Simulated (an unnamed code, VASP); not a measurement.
One calculation of NbTe7, two programs

```
Nb Te
1.0
     0.00000    5.12228    5.12228
     5.12228    0.00000    5.12228
     5.12228    5.12228    0.00000
Nb Te
1 7
Direct
  0.50000 0.50000 0.50000
  0.23340 0.76660 0.76660
  0.76660 0.23340 0.23340
  0.76660 0.23340 0.76660
  0.23340 0.76660 0.23340
  0.76660 0.76660 0.23340
  0.23340 0.23340 0.76660
  0.25000 0.25000 0.25000
```

Alike in both runs: functional PBE; k mesh 3 × 3 × 3; occupations gaussian, width 0.2 eV; no spin polarisation.

The unnamed code relaxed the structure, and its values are those at the end. VASP's run is a single point on that final structure, the one shown.

```csv
,VASP,unnamed code
version,VASP 6.6.1,unnamed code
potentials or method,"VASP PAW PBE potentials, release 64 (Nb_sv, Te)","scalar-relativistic, plane waves, PAW"
plane-wave cutoff (eV),500,420
valence electrons in the cell,55,125
```

The unnamed code gave:

```
gap on the k mesh at the Fermi level (eV) : none
pressure (GPa)                            : -0.1
rms of the force components (eV/Å)        : 0.009
```

Problem. What did VASP give for the same quantities?

Solution. gap on the k mesh at the Fermi level (eV): none; pressure (GPa): -0.2; rms of the force components (eV/Å): 0.012.

A gap of «none» marks a metal or a gap that the smearing closes. VASP's potentials hold 55 valence electrons a cell and the unnamed code's 125, so a difference there can come from the potentials and not from the codes.

Spin-orbit coupling is off throughout.

How long it took:

- unnamed code: 43 s of wall time on 1 thread of an Intel Xeon Platinum 8259CL (Skylake/Cascade Lake), started by `dft run input.yaml --threads 1 --pin off --max-ram 2560MiB --backend cpu --events-out ev --progress --plain --runs-dir out`.

Each run was timed once on a host shared with other jobs, which can slow it. The unnamed code's time covers its whole relaxation, of 5 steps. The unnamed code was a development build.
